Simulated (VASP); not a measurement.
A run of VASP 6.6.1 is set up as follows.

The input INCAR:

```
SYSTEM = TiC8
  PREC = Accurate
  ENCUT = 520
  EDIFF = 1E-6
  ISMEAR = 0
  SIGMA = 0.1
  LREAL = .FALSE.
  LASPH = .TRUE.
  NELM = 200
  ALGO = Normal
  ISIF = 2
  LWAVE = .FALSE.
  LCHARG = .FALSE.
  ISPIN = 2
  MAGMOM = 0 0 0 0 0 0 0 0 2
  LORBIT = 11
  LMAXMIX = 4
  LDIPOL = .TRUE.
  IDIPOL = 3
  DIPOL = 0.5 0.5 0.272
  GGA = PE
  IVDW = 12
  NBANDS = 36
  GGA_COMPAT = .FALSE.
  NELMDL = -8
```

Contents of KPOINTS:

```
Automatic mesh
0
G
  6 6 1
  0 0 0
```

The input POSCAR:

```
TiC8
1.0
    4.9314011428      0.0000000001      0.0000000000
   -2.4657005715      4.2707186659      0.0000000000
    0.0000000000      0.0000000000     15.5000000000
C Ti
8 1
Direct
    0.1666666667      0.3333333333      0.2580645161
    0.1666666667      0.8333333333      0.2580645161
    0.6666666667      0.3333333333      0.2580645161
    0.6666666666      0.8333333333      0.2580645161
    0.3333333333      0.1666666667      0.2580645161
    0.3333333334      0.6666666667      0.2580645161
    0.8333333333      0.1666666667      0.2580645161
    0.8333333333      0.6666666667      0.2580645161
    0.4166666667      0.5000000000      0.3801274212
```

Potentials or basis: VASP PAW PBE potentials, release 64 (C, Ti_sv).

Command:

```sh
$ cat potpaw_PBE.64/C/POTCAR potpaw_PBE.64/Ti_sv/POTCAR > POTCAR
$ mpirun -np 1 vasp_std > vasp.out
```

Predict the dispersion energy per atom.

-0.105 eV.

Estimate the site moments.

C -0.00, +0.01 (each value once); Ti +1.43 μB.

Forces on the atoms (eV/Å):
```
C   -0.552 -0.417 -0.614
C   -0.295  0.013  0.459
C    0.281 -0.140  0.072
C    0.105  0.371  0.050
C    0.105 -0.371  0.050
C   -0.552  0.417 -0.614
C   -0.295 -0.013  0.459
C    0.281  0.140  0.072
Ti   0.921  0.000  0.065
```

Run time: the PBE+D3(BJ) single point behind this (9 atoms in its input) needed 22 min of wall time on one MPI rank of Intel Xeon 8259CL. The host was shared, so the time is rough.
